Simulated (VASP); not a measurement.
# WS2: single point with PBE+D3(BJ)

Slab: WS2, a slab with vacuum.

```
W S
1.0
     3.15959    0.00000    0.00000
    -1.57980    2.73629    0.00000
     0.00000    0.00000   23.80376
W S
2 4
Direct
  0.00000 0.00000 0.25525
  0.00000 0.00000 0.52251
  0.33333 0.66667 0.32146
  0.33333 0.66667 0.18905
  0.33333 0.66667 0.58872
  0.33333 0.66667 0.45631
```

```
Program                : VASP 6.6.1
Task                   : single point
Functional             : PBE
Dispersion             : D3(BJ)
Potentials or basis    : VASP PAW PBE potentials, release 64 (W_sv, S)
Cutoff                 : 400 eV
k mesh                 : 9 × 9 × 1
Occupations            : gaussian, width 0.05 eV
Spin                   : no spin polarisation
Dipole correction      : yes
Further INCAR settings : ALGO = Normal; EDIFF = 1e-06; NBANDS = 35; NELMDL = -8
```

```yaml
Largest_force: 0.237 eV/Å
Band_gap_on_the_k_mesh: 1.52 eV, indirect (least direct gap 1.89 eV)
Dispersion_energy_per_atom: -0.359 eV
```

Forces on the atoms (eV/Å):
```
W    0.000  0.000  0.010
W    0.000  0.000 -0.010
S    0.000  0.000 -0.237
S    0.000  0.000 -0.004
S    0.000  0.000  0.004
S    0.000  0.000  0.237
```

Levels at points of the mesh, in eV from the valence-band top:
| k point | band 22 | band 23 | band 24 | band 25 | band 26 | band 27 | band 28 | band 29 | band 30 | band 31 |
| --- | --- | --- | --- | --- | --- | --- | --- | --- | --- | --- |
| (0.00, 0.00, 0.00) | -1.93 | -1.91 | -1.91 | -0.71 | 0.00 | 2.53 | 2.53 | 2.61 | 2.61 | 2.68 |

Wall time 61 s on 1 thread of Intel(R) Xeon(R) Platinum 8559C (Emerald Rapids), with other jobs on the host, peak memory 0.3 GiB.

Caveat: spin-orbit coupling is left out, which moves the levels of the heavy elements.
